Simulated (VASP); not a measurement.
Li8Nb8CuO24 (a cell with a defect), 41 atoms in the cell. The cell holds a defect, 41 atoms: a = 5.550 Å, b = 11.101 Å, c = 11.101 Å, α = 55.75°, β = 55.75°, γ = 55.75°. 

```yaml
Program: VASP 6.6.1
Task: single point
Functional: PBE
Potentials_or_basis: VASP PAW PBE potentials, release 64 (Li_sv, Nb_sv, O, Cu)
Cutoff: 650 eV
k_mesh: 1 × 1 × 1, shifted
Occupations: fermi-dirac, width 0.01 eV
Spin: no spin polarisation
Dipole_correction: no
Charge: 1
Further_INCAR_settings: LREAL = Auto; ALGO = Normal; EDIFF = 1e-06; NBANDS = 168; ISYM = -1; NELECT = 282.0
```

Potentials or basis: VASP PAW PBE potentials, release 64 (Li_sv, Nb_sv, O, Cu).

Command:

```console
$ cat potpaw_PBE.64/Li_sv/POTCAR potpaw_PBE.64/Nb_sv/POTCAR potpaw_PBE.64/O/POTCAR potpaw_PBE.64/Cu/POTCAR > POTCAR
$ mpirun -np 1 vasp_std > vasp.out
```

Hardware: 1 thread of Intel(R) Xeon(R) 6975P-C (Granite Rapids) (shared host).

Task: How long does it take, and how much memory?

Result: Run time: 5 min on 1 thread of Intel(R) Xeon(R) 6975P-C (Granite Rapids), with other jobs on the host, peak memory 0.9 GiB. Counts: scf iterations 18, k points 1.
